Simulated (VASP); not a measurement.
# TaN (Fm-3m) in VASP: further runs

TaN is run at these levels: LDA; tasks: relaxation of cell and atoms, single point.

All numbers are computed with VASP 6.6.1; they aren't measurements. Logs are shortened: lines on timing, memory, paths and dates and some standing lists are left out, and cuts for length are marked.

**1. The cell of the first run**

The structure is cubic, space group Fm-3m (No. 225). The conventional cell has a = 4.350 Å, b = 4.350 Å, c = 4.350 Å, α = 90.00°, β = 90.00°, γ = 90.00°. Ta (site symmetry m-3m) has 6 N at 2.17 Å within 2.9 Å. N (site symmetry m-3m) has 6 Ta at 2.17 Å within 2.9 Å.

**2. Relaxation of cell and atoms, LDA**

The input, INCAR:

```
ALGO = Normal
EDIFF = 1E-7
EDIFFG = -0.002
ENCUT = 600
GGA_COMPAT = False
IBRION = 2
ISIF = 3
ISMEAR = 0
LASPH = True
LCHARG = False
LREAL = False
LWAVE = False
NELM = 120
NELMIN = 4
NSW = 100
PREC = Accurate
SIGMA = 0.1
```

The input, KPOINTS:

```
k-points
0
Gamma
  16 16 16
```

The input, POSCAR:

```
TaN
1.0
    0.0000000000      2.1747615134      2.1747615134
    2.1747615134      0.0000000000      2.1747615134
    2.1747615134      2.1747615134      0.0000000000
Ta N
1 1
Direct
    0.0000000000      0.0000000000      0.0000000000
    0.5000000000      0.5000000000      0.5000000000
```

Potentials or basis: VASP PAW LDA potentials, release 64 (Ta_pv, N).

Started as:

```sh
$ cat potpaw_LDA.64/Ta_pv/POTCAR potpaw_LDA.64/N/POTCAR > POTCAR
$ mpirun -np 1 vasp_std > vasp.out
```

OUTCAR:

```text
EDIFF = 1E-7
   EDIFFG = -0.002
   ENCUT = 600
   IBRION = 2
   ISIF = 3
   ISMEAR = 0
   LASPH = True
   LREAL = False
   NELM = 120
   NELMIN = 4
   NSW = 100
   PREC = Accurate

 ion  position               nearest neighbor table
   1  0.000  0.000  0.000-   2 2.17   2 2.17   2 2.17   2 2.17   2 2.17   2 2.17
   2  0.500  0.500  0.500-   1 2.17   1 2.17   1 2.17   1 2.17   1 2.17   1 2.17

  LATTYP: Found a face centered cubic cell.
 ALAT       =     4.3495230268

  Lattice vectors:

 A1 = (   0.0000000000,   2.1747615134,   2.1747615134)
 A2 = (   2.1747615134,   0.0000000000,   2.1747615134)
 A3 = (   2.1747615134,   2.1747615134,   0.0000000000)

Analysis of symmetry for initial positions (statically):
=====================================================================
 Subroutine PRICEL returns:
 Original cell was already a primitive cell.

 Routine SETGRP: Setting up the symmetry group for a
 face centered cubic supercell.

 Subroutine GETGRP returns: Found 48 space group operations
 (whereof 48 operations were pure point group operations)
 out of a pool of 48 trial point group operations.

The static configuration has the point symmetry O_h .

Analysis of symmetry for dynamics (positions and initial velocities):
=====================================================================
 Subroutine PRICEL returns:
 Original cell was already a primitive cell.

 Routine SETGRP: Setting up the symmetry group for a
 face centered cubic supercell.

 Subroutine GETGRP returns: Found 48 space group operations
 (whereof 48 operations were pure point group operations)
 out of a pool of 48 trial point group operations.

The dynamic configuration has the point symmetry O_h .

 Subroutine INISYM returns: Found 48 space group operations
 (whereof 48 operations are pure point group operations),
 and found     1 'primitive' translations

----------------------------------------------------------------------------------------

                                     Primitive cell

  volume of cell :      20.5715

  direct lattice vectors                    reciprocal lattice vectors
     0.000000000  2.174761513  2.174761513    -0.229910267  0.229910267  0.229910267
     2.174761513  0.000000000  2.174761513     0.229910267 -0.229910267  0.229910267
     2.174761513  2.174761513  0.000000000     0.229910267  0.229910267 -0.229910267

  length of vectors
     3.075577227  3.075577227  3.075577227     0.398216263  0.398216263  0.398216263

  position of ions in fractional coordinates (direct lattice)
     0.000000000  0.000000000  0.000000000
     0.500000000  0.500000000  0.500000000

  ion indices of the primitive-cell ions
   primitive index   ion index
                 1           1
                 2           2

----------------------------------------------------------------------------------------

 KPOINTS: k-points

Automatic generation of k-mesh.
 Grid dimensions read from file:
 generate k-points for:   16   16   16

 Generating k-lattice:

  Cartesian coordinates                     Fractional coordinates (reciprocal lattice)
    -0.014369392  0.014369392  0.014369392     0.062500000  0.000000000  0.000000000
     0.014369392 -0.014369392  0.014369392     0.000000000  0.062500000  0.000000000
     0.014369392  0.014369392 -0.014369392     0.000000000  0.000000000  0.062500000

  Length of vectors
     0.024888516  0.024888516  0.024888516

  Shift w.r.t. Gamma in fractional coordinates (k-lattice)
     0.000000000  0.000000000  0.000000000

 Subroutine IBZKPT returns following result:
 ===========================================

 Found    145 irreducible k-points:

 Following reciprocal coordinates:
            Coordinates               Weight
  0.000000  0.000000  0.000000      1.000000
  0.062500  0.000000  0.000000      8.000000
  0.125000  0.000000  0.000000      8.000000
  0.187500  0.000000  0.000000      8.000000
  0.250000  0.000000  0.000000      8.000000
  0.312500  0.000000  0.000000      8.000000
[... 16 lines left out ...]
 -0.125000  0.062500  0.000000     24.000000
 -0.062500  0.062500  0.000000     12.000000
 [... further k-points ...]
   k-points           NKPTS =    145   k-points in BZ     NKDIM =    145   number of bands    NBANDS=     12
   number of dos      NEDOS =    301   number of ions     NIONS =      2
   total plane-waves  NPLWV =  21952
   dimension x,y,z NGX =    28 NGY =   28 NGZ =   28
   dimension x,y,z NGXF=    56 NGYF=   56 NGZF=   56
   ions per type =               1   1
   NGX,Y,Z   is equivalent  to a cutoff of  15.14, 15.14, 15.14 a.u.
   NGXF,Y,Z  is equivalent  to a cutoff of  30.27, 30.27, 30.27 a.u.
 SYSTEM =  unknown system
   PREC   = accura    normal or accurate (medium, high low for compatibility)
   ISTART =      0    job   : 0-new  1-cont  2-samecut
   ICHARG =      2    charge: 1-file 2-atom 10-const
   ISPIN  =      1    spin polarized calculation?
   LNONCOLLINEAR =      F non collinear calculations
   LSORBIT =      F    spin-orbit coupling
   LASPH  =      T    aspherical Exc in radial PAW
   ENCUT  =  600.0 eV  44.10 Ry    6.64 a.u.   6.14  6.14  6.14*2*pi/ulx,y,z
   NELM   =    120;   NELMIN=  4; NELMDL= -5     # of ELM steps
   EDIFF  = 0.1E-06   stopping-criterion for ELM
   LREAL  =      F    real-space projection
   EDIFFG = -.2E-02   stopping-criterion for IOM
   NSW    =    100    number of steps for IOM
   IBRION =      2    ionic relax: 0-MD 1-quasi-New 2-CG
   NFREE  =      1    steps in history (QN), initial steepest desc. (CG)
   ISIF   =      3    stress and relaxation
   ISYM   =      2    0-nonsym 1-usesym 2-fastsym
   POTIM  = 0.5000    time-step for ionic-motion
   TEBEG  =    0.0;   TEEND  =   0.0 temperature during run
   PSTRESS=    0.0 pullay stress
   NELECT =      16.0000    total number of electrons
   NUPDOWN=      -1.0000    fix difference up-down
   EMIN   =  10.00;   EMAX   =-10.00  energy-range for DOS
   EFERMI =   0.00;   METHOD = LEGACY
   ISMEAR =     0;   SIGMA  =   0.10  broadening in eV -4-tet -1-fermi 0-gaus
   EFERMI_NEDOS =   21; number of points for ismear=-14 and -15
   IALGO  =     38    algorithm
   IMIX   =      4    mixing-type and parameters
     AMIX     =   0.40;   BMIX     =  1.00
     AMIX_MAG =   1.60;   BMIX_MAG =  1.00
  volume/ion in A,a.u.               =      10.29        69.41
  Fermi-wavevector in a.u.,A,eV,Ry     =   1.505543  2.845064 30.839781  2.266660
  Thomas-Fermi vector in A             =   2.616378
   LORBIT       =      0    0 simple, 1 ext, 2 COOP (PROOUT), +10 PAW based schemes
   GGA     = CA    functional components
   LHFCALC =     F    Hartree Fock is set to
   AEXX    =    0.0000 exact exchange contribution
   IVDW    =     0    specifies the selected vdW correction
   LEPSILON=     F    determine dielectric tensor
   LRPA    =     F    only Hartree local field effects (RPA)
 conjugate gradient relaxation of ions
 non-spin polarized calculation
 Gauss-broadening in eV      SIGMA  =   0.10
  energy-cutoff  :      600.00
  volume of cell :       20.57
 maximum number of plane-waves:       701
 NGX is ok and might be reduce to    28

--------------------------------------- Ionic step        1  -------------------------------------------

 number of electron      16.0000001 magnetization

 Free energy of the ion-electron system (eV)
  ---------------------------------------------------
  ext. energy  EPLUGINS =         0.00000000
  ---------------------------------------------------
  free energy    TOTEN  =       -24.14838547 eV

  energy without entropy =      -24.14287065  energy(sigma->0) =      -24.14562806

------------------------ aborting loop because EDIFF is reached ----------------------------------------

  FORCE on cell =-STRESS in cart. coord.  units (eV):
  Direction    XX          YY          ZZ          XY          YZ          ZX
  --------------------------------------------------------------------------------------
  -------------------------------------------------------------------------------------
  Total        0.2222343      0.2222343      0.2222343      0.0000000      0.0000000     -0.0000000
  in kB       17.3083958     17.3083958     17.3083958      0.0000000      0.0000000     -0.0000000
  external PRESSURE =      17.3083958 kB  Pullay stress =       0.0000000 kB

 VOLUME and BASIS-vectors are now :
 -----------------------------------------------------------------------------
  energy-cutoff  :      600.00
  volume of cell :       20.57
      direct lattice vectors                 reciprocal lattice vectors
     0.000000000  2.174761513  2.174761513    -0.229910267  0.229910267  0.229910267
     2.174761513  0.000000000  2.174761513     0.229910267 -0.229910267  0.229910267
     2.174761513  2.174761513  0.000000000     0.229910267  0.229910267 -0.229910267
[... 37 lines left out ...]
 POSITION                                       TOTAL-FORCE (eV/Angst)
 -----------------------------------------------------------------------------------
      2.18642      2.18642      4.37284        -0.000000     -0.000000     -0.000000
      2.18642      2.18642      2.18642         0.000000      0.000000      0.000000
 -----------------------------------------------------------------------------------
    total drift:                                0.000000      0.000000      0.000000

  FREE ENERGIE OF THE ION-ELECTRON SYSTEM (eV)
  ---------------------------------------------------
  free  energy   TOTEN  =       -24.1457526078 eV

  energy  without entropy=      -24.1401471738  energy(sigma->0) =      -24.14294989

--------------------------------------- Ionic step        3  -------------------------------------------

 number of electron      16.0000001 magnetization

 Free energy of the ion-electron system (eV)
  ---------------------------------------------------
  ext. energy  EPLUGINS =         0.00000000
  ---------------------------------------------------
  free energy    TOTEN  =       -24.14889493 eV

  energy without entropy =      -24.14335409  energy(sigma->0) =      -24.14612451

 E-fermi :   9.7196     XC(G=0): -13.8166

 val. band max:        9.7079352510   @ k =  -0.3125   0.3750   0.1875
 cond. band min:       9.7263967327   @ k =  -0.3125   0.3125   0.1250
 fundamental gap:      0.0184614817
 Fermi energy:         9.7196234099

 k-point     1 :       0.0000    0.0000    0.0000
  band No.  band energies     occupation
      1     -25.7766      2.00000
      2     -25.7766      2.00000
      3     -25.7766      2.00000
      4      -9.1135      2.00000
      5       5.8789      2.00000
      6       5.8789      2.00000
      7       5.8789      2.00000
      8       7.5158      2.00000
      9       7.5158      2.00000
     10       7.5158      2.00000
     11       9.7323      0.85781
     12       9.7323      0.85780

 k-point     2 :       0.0625    0.0000    0.0000
  band No.  band energies     occupation
      1     -25.8169      2.00000
      2     -25.7802      2.00000
      3     -25.7802      2.00000
      4      -9.0107      2.00000
      5       5.3556      2.00000
      6       5.5134      2.00000
      7       5.5134      2.00000
      8       7.6816      2.00000
      9       7.6816      2.00000
     10       7.7656      2.00000
     11      10.1496      0.00000
     12      10.1496      0.00000
[... 316 lines left out ...]
 k-point    24 :      -0.0625    0.0625    0.0000
  band No.  band energies     occupation
      1     -25.8725      2.00000
      2     -25.8018      2.00000
      3     -25.7788      2.00000
      4      -8.8452      2.00000
      5       4.6444      2.00000
      6       4.9340      2.00000
      7       5.2982      2.00000
      8       7.6963      2.00000
      9       7.9438      2.00000
     10       8.2554      2.00000
     11      10.2054      0.00000
     12      11.0836      0.00000

 [... further k-points ...]

------------------------ aborting loop because EDIFF is reached ----------------------------------------

  FORCE on cell =-STRESS in cart. coord.  units (eV):
  Direction    XX          YY          ZZ          XY          YZ          ZX
  --------------------------------------------------------------------------------------
  -------------------------------------------------------------------------------------
  Total       -0.0004770     -0.0004770     -0.0004770      0.0000000      0.0000000      0.0000000
  in kB       -0.0369816     -0.0369816     -0.0369816      0.0000000      0.0000000      0.0000000
  external PRESSURE =      -0.0369816 kB  Pullay stress =       0.0000000 kB

 VOLUME and BASIS-vectors are now :
 -----------------------------------------------------------------------------
  energy-cutoff  :      600.00
  volume of cell :       20.67
      direct lattice vectors                 reciprocal lattice vectors
     0.000000000  2.178107804  2.178107804    -0.229557049  0.229557049  0.229557049
     2.178107804 -0.000000000  2.178107804     0.229557049 -0.229557049  0.229557049
     2.178107804  2.178107804 -0.000000000     0.229557049  0.229557049 -0.229557049

 POSITION                                       TOTAL-FORCE (eV/Angst)
 -----------------------------------------------------------------------------------
      0.00000      0.00000     -0.00000        -0.000000     -0.000000     -0.000000
      2.17811      2.17811      2.17811         0.000000      0.000000      0.000000
 -----------------------------------------------------------------------------------
    total drift:                                0.000000      0.000000      0.000000

  FREE ENERGIE OF THE ION-ELECTRON SYSTEM (eV)
  ---------------------------------------------------
  free  energy   TOTEN  =       -24.1488949288 eV

  energy  without entropy=      -24.1433540889  energy(sigma->0) =      -24.14612451

 reached required accuracy - stopping structural energy minimisation
```

Run time: 94 s. Hardware: 1 thread of Intel Xeon (Emerald Rapids), shared host; peak memory 0.19 GiB.

Results:

- Free energy: -24.1489 eV
- Relaxed volume: 10.33 Å³/atom
- Relaxed cell: a = 3.080 Å, b = 3.080 Å, c = 3.080 Å, α = 60.00°, β = 60.00°, γ = 60.00°
- Space group after relaxing (to 0.1 Å): Fm-3m (No. 225)
- Energy gained by relaxing: 0.3 meV/atom
- Ionic steps: 3
- Pressure after relaxing: 0.0 GPa
- Band gap on the k mesh: zero (bands 8 and 9 overlap by 4.18 eV)

Step by step:
```tsv
step	energy change (eV)	largest force (eV/Å)	pressure (GPa)	volume (Å³)
1	0.0000	0.0000	1.73	20.57
2	0.0026	0.0000	-4.20	20.90
3	-0.0005	0.0000	0.00	20.67
```

Final structure:
```
Ta N
1.0
     0.00000    2.17811    2.17811
     2.17811    0.00000    2.17811
     2.17811    2.17811    0.00000
Ta N
1 1
Direct
  0.00000 0.00000 0.00000
  0.50000 0.50000 0.50000
```

Levels at points of the mesh, in eV from the Fermi level:
```
           k point  band 4  band 5  band 6  band 7  band 8  band 9  band 10  band 11  band 12
(0.00, 0.00, 0.00)  -18.83   -3.84   -3.84   -3.84   -2.20   -2.20    -2.20     0.01     0.01
(0.50, 0.00, 0.00)  -15.54  -10.56   -7.77   -7.77    1.98    1.98     2.10     4.06     7.82
(0.50, 0.50, 0.00)  -17.56   -6.58   -5.66   -4.62   -4.62    2.15     3.70     3.70     4.94
```

Caveat: the highest band is partly filled, so the run has too few bands; spin-orbit coupling is left out, which moves the levels of the heavy elements.

[end of part 1 of 3]

The gap in the log of VASP goes by the Fermi energy; the results here count the filled bands.